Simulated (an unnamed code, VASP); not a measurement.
# One calculation of SiC, two programs

```xyz
4
Lattice="2.8836 0.0000 0.0000 -1.4418 2.4973 0.0000 0.0000 0.0000 4.7330" Properties=species:S:1:pos:R:3 pbc="T T T"
Si    0.0000    1.6649    0.0224
Si    1.4418    0.8324    2.3889
C     0.0000    1.6649    1.7998
C     1.4418    0.8324    4.1663
```

Alike in both runs: functional LDA; k mesh 12 × 12 × 6; occupations gaussian, width 0.05 eV; no spin polarisation.

The unnamed code relaxed the structure, and its values are those at the end. VASP's run is a single point on that final structure, the one shown.

|  | VASP | unnamed code |
| --- | --- | --- |
| version | VASP 6.6.1 | unnamed code |
| potentials or method | VASP PAW LDA potentials, release 64 (Si, C), cutoff 520 eV | scalar-relativistic, plane waves, PAW |
| valence electrons in the cell | 16 | 16 |

|  | VASP | unnamed code | unnamed code less VASP |
| --- | --- | --- | --- |
| gap on the k mesh at the Fermi level (eV) | 1.77 | 1.79 | +0.016 |
| least direct gap on the mesh (eV) | 4.26 | 4.28 | +0.018 |

LDA's correlation is that of Perdew and Zunger in VASP and of Perdew and Wang (1992) in the unnamed code. The unnamed code's warnings: stress scf threshold loose.

How long it took:

|  | unnamed code | VASP |
| --- | --- | --- |
| wall time | 22 s | not given |
| run on | 1 thread | 1 core |
| processor | Arm Neoverse N1 | AMD EPYC 7R13 |
| launch command | `dft run input.yaml --threads 1 --pin off --max-ram 2048MiB --backend cpu --events-out ev --progress --plain --runs-dir out` | `mpirun -np 1 vasp_std > vasp.out` |

Each time is that of a single run on a shared host, so it is rough. The unnamed code's time covers its whole relaxation, of 3 steps. The unnamed code was a development build. These times show the scale of the cost.
